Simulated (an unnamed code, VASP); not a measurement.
## AlP: VASP beside the unnamed code

```xyz
2
Lattice="0.0000 2.7255 2.7255 2.7255 0.0000 2.7255 2.7255 2.7255 0.0000" Properties=species:S:1:pos:R:3 pbc="T T T"
P     4.0882    4.0882    4.0882
Al    0.0000    0.0000    0.0000
```

Alike in both runs: functional r2SCAN; k mesh 8 × 8 × 8; occupations fermi-dirac, width 0.05 eV; no spin polarisation.

|  | VASP | unnamed code |
| --- | --- | --- |
| version | VASP 6.6.1 | unnamed code |
| potentials or method | VASP PAW PBE potentials, release 64 (P, Al) | unnamed-code PAW |
| plane-wave cutoff (eV) | 550 | 500 |
| valence electrons in the cell | 8 | 8 |
| task | single point | band structure |

```tsv
	VASP	unnamed code	unnamed code less VASP
gap on the k mesh at the Fermi level (eV)	1.90	1.90	-0.002
least direct gap on the mesh (eV)	4.05	4.05	-0.002
pressure (GPa)	1.1	1.4	+0.32
```

VASP's potentials were made for PBE, not for r2SCAN.

Time and hardware:

|  | VASP | unnamed code |
| --- | --- | --- |
| wall time | not given | 6.1 s |
| run on | 1 core | 2 threads |
| processor | Intel Xeon 8259CL | AMD EPYC 7R43 (Zen 3) |
| launch command | `mpirun -np 1 vasp_std > vasp.out` | `dft run input.yaml --threads 2 --pin off --max-ram 5632MiB --backend cpu --events-out ev --progress --plain --runs-dir out` |

Each time is that of a single run on a host shared with other jobs, which can slow it. A time includes anything else that the run computed. The unnamed code was a development build. These times show the scale of the cost.
